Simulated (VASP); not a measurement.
SiNi3:

```
Si Ni
1.0
     3.46374    0.00000    0.00000
     0.00000    3.46374    0.00000
     0.00000    0.00000    3.46374
Si Ni
1 3
Direct
  0.00000 0.00000 0.00000
  0.00000 0.50000 0.50000
  0.50000 0.50000 0.00000
  0.50000 0.00000 0.50000
```

* Program: VASP 6.6.1
* Task: relaxation of cell and atoms
* Functional: LDA
* Potentials or basis: VASP PAW LDA potentials, release 64 (Si, Ni)
* Cutoff: 600 eV
* k mesh: 18 × 18 × 18
* Occupations: gaussian, width 0.1 eV
* Spin: no spin polarisation

At the start: pressure -7.3 GPa; volume 10.39 Å³/atom.

Question: How do energy, volume and symmetry change on relaxing?

Answer: Over 6 steps the energy falls by 7.4 meV/atom and the volume is 10.08 Å³/atom (-3.0 %); space group Pm-3m (No. 221, to 0.1 Å) before and after.

The path:
```tsv
step	energy change (eV)	largest force (eV/Å)	pressure (GPa)	volume (Å³)
1	0.0000	0.0000	-7.33	41.56
2	0.0219	0.0000	11.08	38.76
3	-0.0295	0.0000	-0.05	40.32
4	-0.0295	0.0000	0.08	40.29
5	-0.0295	0.0000	-0.08	40.32
6	-0.0295	0.0000	0.00	40.31
```

Final structure:
```
Si Ni
1.0
     3.42864    0.00000    0.00000
     0.00000    3.42864    0.00000
     0.00000    0.00000    3.42864
Si Ni
1 3
Direct
  0.00000 0.00000 0.00000
  0.00000 0.50000 0.50000
  0.50000 0.50000 0.00000
  0.50000 0.00000 0.50000
```

Time and hardware: the LDA cell relaxation behind this (4 atoms in its input) took 18 min of wall time on one MPI rank of virtual AMD Turin. The command was `mpirun -np 1 vasp_std > vasp.out`. The host was shared with other jobs.
